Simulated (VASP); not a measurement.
A run of VASP 6.6.1:

The input POSCAR:

```
MnSnF6
1.0
    2.6814840800      1.5481531000      4.6710362300
   -2.6814840800      1.5481531000      4.6710362300
    0.0000000000     -3.0963062000      4.6710362300
Sn Mn F
1 1 6
Direct
    0.0000000000      0.0000000000      0.0000000000
    0.5000000000      0.5000000000      0.5000000000
    0.4210000000      0.8090000000      0.0190000000
    0.0190000000      0.4210000000      0.8090000000
    0.8090000000      0.0190000000      0.4210000000
    0.5790000000      0.1910000000      0.9810000000
    0.9810000000      0.5790000000      0.1910000000
    0.1910000000      0.9810000000      0.5790000000
```

Contents of INCAR.step1:

```
SYSTEM = MnSnF6
PREC = Accurate ; ENCUT = 520
ISMEAR = -1 ; SIGMA = 0.1
LREAL = .FALSE. ; LASPH = .TRUE.
NELM = 100 ; NBANDS = 44
GGA = PE ; ALGO = Normal
EDIFF = 1E-4 ; LWAVE = .TRUE.
LCHARG = .FALSE.
```

INCAR.step2

```
SYSTEM = MnSnF6
PREC = Accurate ; ENCUT = 520
EDIFF = 1E-6 ; ISMEAR = -1
SIGMA = 0.1 ; LREAL = .FALSE.
LASPH = .TRUE. ; NELM = 100
ALGO = Normal ; ISIF = 2
LWAVE = .FALSE. ; LCHARG = .FALSE.
METAGGA = R2SCAN ; LMIXTAU = .TRUE.
NBANDS = 44 ; ISTART = 1
```

KPOINTS

```
regular mesh
0
G
  4 4 4
  0 0 0
```

Potentials or basis: VASP PAW PBE potentials, release 64 (Sn_d, Mn_pv, F).

Command:

```bash
$ cat potpaw_PBE.64/Sn_d/POTCAR potpaw_PBE.64/Mn_pv/POTCAR potpaw_PBE.64/F/POTCAR > POTCAR
$ cp INCAR.step1 INCAR
$ mpirun -np 1 vasp_std > vasp.out
$ cp INCAR.step2 INCAR
$ mpirun -np 1 vasp_std > vasp.out
```

Hardware: 1 thread of Intel(R) Xeon(R) Platinum 8375C CPU @ 2.90GHz (Ice Lake) (shared host).

Q: Estimate the wall time of this run.

A: It took 11 min on 1 thread of Intel(R) Xeon(R) Platinum 8375C CPU @ 2.90GHz (Ice Lake), with other jobs on the host, peak memory 0.32 GiB. Counts: k points 14.
